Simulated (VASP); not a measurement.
# Hf3ZrSe8 (P-3m1) in VASP: single point with PBE

Aim: the single point of Hf3ZrSe8 with PBE.

Program: VASP 6.6.1. These are calculated values, not measurements. Logs are shortened: lines on timing, memory, paths and dates and some standing lists are left out, and cuts for length are marked.

### 1 The cell of the first run

Symmetry: P-3m1, No. 164, trigonal system. The conventional cell has a = 3.779 Å, b = 3.779 Å, c = 28.016 Å, α = 90.00°, β = 90.00°, γ = 120.00°. Zr (site symmetry -3m) has 6 Se at 2.70 Å within 3.6 Å. Hf (site symmetry -3m) has 6 Se at 2.69 Å within 3.5 Å. Hf (site symmetry 3m) has 6 Se at 2.69 Å within 3.5 Å. Within 3.5 Å of Se (site symmetry 3m) lie 3 Hf at 2.69 Å. Within 3.5 Å of Se (site symmetry 3m) lie 3 Hf at 2.69 Å. Se (site symmetry 3m) has 3 Zr at 2.70 Å within 3.6 Å. Within 3.5 Å of Se (site symmetry 3m) lie 3 Hf at 2.69 Å.

### 2 Single point, PBE

Contents of INCAR:

```
PREC = Accurate
ENCUT = 520
EDIFF = 1E-7
ISMEAR = 0
SIGMA = 0.02
LREAL = F
LASPH = T
NELM = 80
ALGO = Normal
ISIF = 2
LWAVE = F
LCHARG = F
GGA = PE
NBANDS = 57
```

Contents of KPOINTS:

```
regular mesh
0
Gamma
  12 12 2
```

Contents of POSCAR:

```
Hf3ZrSe8
1.0
    3.7792976821      0.0000000000      0.0000000000
   -1.8896488410      3.2729678011      0.0000000000
    0.0000000000      0.0000000000     28.0164594873
Zr Hf Se
1 3 8
Direct
    0.0000000000      0.0000000000      0.5000000000
    0.0000000000      0.0000000000      0.0000000000
    0.0000000000      0.0000000000      0.2507566033
    0.0000000000      0.0000000000      0.7492433967
    0.3333333333      0.6666666667      0.0561489727
    0.3333333333      0.6666666667      0.3069076656
    0.3333333333      0.6666666667      0.5568254218
    0.3333333333      0.6666666667      0.8053937735
    0.6666666667      0.3333333333      0.1946062265
    0.6666666667      0.3333333333      0.4431745782
    0.6666666667      0.3333333333      0.6930923344
    0.6666666667      0.3333333333      0.9438510273
```

Potentials or basis: VASP PAW PBE potentials, release 64 (Zr_sv, Hf_pv, Se).

Run with:

```sh
cat potpaw_PBE.64/Zr_sv/POTCAR potpaw_PBE.64/Hf_pv/POTCAR potpaw_PBE.64/Se/POTCAR > POTCAR
mpirun -np 1 vasp_std > vasp.out
```

OUTCAR:

```text
PREC = Accurate
   ENCUT = 520
   EDIFF = 1E-7
   ISMEAR = 0
   LREAL = F
   LASPH = T
   NELM = 80
   ISIF = 2
   GGA = PE

 ion  position               nearest neighbor table
   1  0.000  0.000  0.500-   7 2.70  10 2.70   7 2.70  10 2.70  10 2.70   7 2.70
   2  0.000  0.000  0.000-   5 2.69  12 2.69   5 2.69  12 2.69  12 2.69   5 2.69
   3  0.000  0.000  0.251-   9 2.69   9 2.69   9 2.69   6 2.69   6 2.69   6 2.69
   4  0.000  0.000  0.749-   8 2.69   8 2.69   8 2.69  11 2.69  11 2.69  11 2.69
   5  0.333  0.667  0.056-   2 2.69   2 2.69   2 2.69
   6  0.333  0.667  0.307-   3 2.69   3 2.69   3 2.69
   7  0.333  0.667  0.557-   1 2.70   1 2.70   1 2.70
   8  0.333  0.667  0.805-   4 2.69   4 2.69   4 2.69
   9  0.667  0.333  0.195-   3 2.69   3 2.69   3 2.69
  10  0.667  0.333  0.443-   1 2.70   1 2.70   1 2.70
  11  0.667  0.333  0.693-   4 2.69   4 2.69   4 2.69
  12  0.667  0.333  0.944-   2 2.69   2 2.69   2 2.69

  LATTYP: Found a hexagonal cell.
 ALAT       =     3.7792976821
 C/A-ratio  =     7.4131391184

  Lattice vectors:

 A1 = (   3.7792976821,   0.0000000000,   0.0000000000)
 A2 = (  -1.8896488410,   3.2729678011,   0.0000000000)
 A3 = (   0.0000000000,   0.0000000000,  28.0164594873)

Analysis of symmetry for initial positions (statically):
=====================================================================
 Subroutine PRICEL returns:
 Original cell was already a primitive cell.

 Routine SETGRP: Setting up the symmetry group for a
 hexagonal supercell.

 Subroutine GETGRP returns: Found 12 space group operations
 (whereof 12 operations were pure point group operations)
 out of a pool of 24 trial point group operations.

The static configuration has the point symmetry D_3d.

Analysis of symmetry for dynamics (positions and initial velocities):
=====================================================================
 Subroutine PRICEL returns:
 Original cell was already a primitive cell.

 Routine SETGRP: Setting up the symmetry group for a
 hexagonal supercell.

 Subroutine GETGRP returns: Found 12 space group operations
 (whereof 12 operations were pure point group operations)
 out of a pool of 24 trial point group operations.

The dynamic configuration has the point symmetry D_3d.

 Subroutine INISYM returns: Found 12 space group operations
 (whereof 12 operations are pure point group operations),
 and found     1 'primitive' translations

[... 127 lines left out ...]
   EMIN   =  10.00;   EMAX   =-10.00  energy-range for DOS
   EFERMI =   0.00;   METHOD = LEGACY
   ISMEAR =     0;   SIGMA  =   0.02  broadening in eV -4-tet -1-fermi 0-gaus
   EFERMI_NEDOS =   21; number of points for ismear=-14 and -15
   IALGO  =     38    algorithm
   IMIX   =      4    mixing-type and parameters
     AMIX     =   0.40;   BMIX     =  1.00
     AMIX_MAG =   1.60;   BMIX_MAG =  1.00
  volume/ion in A,a.u.               =      28.88       194.89
  Fermi-wavevector in a.u.,A,eV,Ry     =   1.044480  1.973782 14.843131  1.090939
  Thomas-Fermi vector in A             =   2.179235
   LORBIT       =      0    0 simple, 1 ext, 2 COOP (PROOUT), +10 PAW based schemes
   GGA     = PE    functional components
   LHFCALC =     F    Hartree Fock is set to
   AEXX    =    0.0000 exact exchange contribution
   IVDW    =     0    specifies the selected vdW correction
   LEPSILON=     F    determine dielectric tensor
   LRPA    =     F    only Hartree local field effects (RPA)
 non-spin polarized calculation
 Gauss-broadening in eV      SIGMA  =   0.02
  energy-cutoff  :      520.00
  volume of cell :      346.55
 maximum number of plane-waves:      9376
   NGX = 15   NGY = 15   NGZ =105

 number of electron      90.0000000 magnetization

 Free energy of the ion-electron system (eV)
  ---------------------------------------------------
  ext. energy  EPLUGINS =         0.00000000
  ---------------------------------------------------
  free energy    TOTEN  =       -82.55199417 eV

  energy without entropy =      -82.55199417  energy(sigma->0) =      -82.55199417

 E-fermi :   2.4797     XC(G=0):  -8.7491

 val. band max:        2.2774430994   @ k =   0.0000   0.0000   0.0000
 cond. band min:       2.7046402223   @ k =   0.5000  -0.0000   0.0000
 fundamental gap:      0.4271971228
 Fermi energy:         2.4797252140

 k-point     1 :       0.0000    0.0000    0.0000
  band No.  band energies     occupation
      1     -47.1841      2.00000
      2     -29.0444      2.00000
      3     -29.0439      2.00000
      4     -29.0439      2.00000
      5     -28.9820      2.00000
      6     -28.9820      2.00000
[... 1429 lines left out ...]
     56       5.4040      0.00000
     57       5.4996      0.00000

 [... further k-points ...]

------------------------ aborting loop because EDIFF is reached ----------------------------------------

  FORCE on cell =-STRESS in cart. coord.  units (eV):
  Direction    XX          YY          ZZ          XY          YZ          ZX
  --------------------------------------------------------------------------------------
  -------------------------------------------------------------------------------------
  Total       -0.4380019     -0.4380019     -0.3892686     -0.0000000      0.0000000     -0.0000000
  in kB       -2.0249791     -2.0249791     -1.7996741     -0.0000000      0.0000000     -0.0000000
  external PRESSURE =      -1.9498774 kB  Pullay stress =       0.0000000 kB

 VOLUME and BASIS-vectors are now :
 -----------------------------------------------------------------------------
  energy-cutoff  :      520.00
  volume of cell :      346.55
      direct lattice vectors                 reciprocal lattice vectors
     3.779297682  0.000000000  0.000000000     0.264599427  0.152766550  0.000000000
    -1.889648841  3.272967801  0.000000000     0.000000000  0.305533100  0.000000000
     0.000000000  0.000000000 28.016459487     0.000000000  0.000000000  0.035693304

 POSITION                                       TOTAL-FORCE (eV/Angst)
 -----------------------------------------------------------------------------------
      0.00000      0.00000     14.00823         0.000000      0.000000      0.000000
      0.00000      0.00000      0.00000         0.000000      0.000000      0.000000
      0.00000      0.00000      7.02531         0.000000     -0.000000      0.000479
      0.00000      0.00000     20.99115         0.000000      0.000000     -0.000479
     -0.00000      2.18198      1.57310         0.000000     -0.000000     -0.045272
     -0.00000      2.18198      8.59847        -0.000000     -0.000000     -0.044997
     -0.00000      2.18198     15.60028         0.000000     -0.000000      0.013652
     -0.00000      2.18198     22.56428         0.000000      0.000000     -0.045392
      1.88965      1.09099      5.45218         0.000000     -0.000000      0.045392
      1.88965      1.09099     12.41618        -0.000000      0.000000     -0.013652
      1.88965      1.09099     19.41799         0.000000      0.000000      0.044997
      1.88965      1.09099     26.44336        -0.000000      0.000000      0.045272
 -----------------------------------------------------------------------------------
    total drift:                                0.000000      0.000000      0.000000

  FREE ENERGIE OF THE ION-ELECTRON SYSTEM (eV)
  ---------------------------------------------------
  free  energy   TOTEN  =       -82.5519941696 eV

  energy  without entropy=      -82.5519941696  energy(sigma->0) =      -82.55199417
```

OSZICAR:

```text
N       E                     dE             d eps       ncg     rms          rms(c)
DAV:   1     0.593375975754E+03    0.59338E+03   -0.41945E+04  4660   0.138E+03
DAV:   2    -0.329656022159E+02   -0.62634E+03   -0.60758E+03  5408   0.318E+02
DAV:   3    -0.857531451742E+02   -0.52788E+02   -0.52095E+02  5799   0.750E+01
DAV:   4    -0.884820627729E+02   -0.27289E+01   -0.27219E+01  7008   0.150E+01
DAV:   5    -0.886217130119E+02   -0.13965E+00   -0.13961E+00  6248   0.220E+00    0.772E+01
DAV:   6    -0.828431791550E+02    0.57785E+01   -0.19823E+01  4815   0.124E+01    0.542E+01
DAV:   7    -0.827369157545E+02    0.10626E+00   -0.69158E+00  5183   0.878E+00    0.618E+00
DAV:   8    -0.825687638728E+02    0.16815E+00   -0.10451E+00  5055   0.335E+00    0.451E+00
DAV:   9    -0.825552589860E+02    0.13505E-01   -0.21847E-01  5567   0.154E+00    0.220E+00
DAV:  10    -0.825517208843E+02    0.35381E-02   -0.26535E-02  5370   0.502E-01    0.577E-01
DAV:  11    -0.825518666897E+02   -0.14581E-03   -0.29593E-03  5819   0.188E-01    0.186E-01
DAV:  12    -0.825519786487E+02   -0.11196E-03   -0.52360E-04  5942   0.668E-02    0.192E-01
DAV:  13    -0.825519815151E+02   -0.28663E-05   -0.10111E-04  5809   0.362E-02    0.406E-02
DAV:  14    -0.825519918790E+02   -0.10364E-04   -0.18333E-05  5751   0.157E-02    0.251E-02
DAV:  15    -0.825519928270E+02   -0.94795E-06   -0.41262E-06  5759   0.688E-03    0.391E-03
DAV:  16    -0.825519938872E+02   -0.10602E-05   -0.82825E-07  4955   0.418E-03    0.148E-03
DAV:  17    -0.825519941945E+02   -0.30736E-06   -0.51906E-07  4224   0.310E-03    0.950E-04
DAV:  18    -0.825519941696E+02    0.24940E-07   -0.11259E-07  2941   0.138E-03
   1 F= -.82551994E+02 E0= -.82551994E+02  d E =-.491128E-48
```

Wall time 19 min (1 thread of Oxide Virtual Turin-like, shared host); peak memory 0.83 GiB.

Results:

* Free energy: -82.5520 eV
* Pressure: -0.2 GPa
* Largest force: 0.045 eV/Å
* Band gap on the k mesh: 0.43 eV (least direct gap 1.11 eV)

Forces in eV/Å, atoms in the order of the input:
```
Zr   0.000  0.000  0.000
Hf   0.000  0.000  0.000
Hf   0.000  0.000  0.000
Hf   0.000  0.000  0.000
Se   0.000  0.000 -0.045
Se   0.000  0.000 -0.045
Se   0.000  0.000  0.014
Se   0.000  0.000 -0.045
Se   0.000  0.000  0.045
Se   0.000  0.000 -0.014
Se   0.000  0.000  0.045
Se   0.000  0.000  0.045
```

Caveat: spin-orbit coupling is left out, which moves the levels of the heavy elements; this functional lacks dispersion, which binds the layers, so the pressure and a relaxed spacing across them are unreliable. A k mesh can miss the band edges.
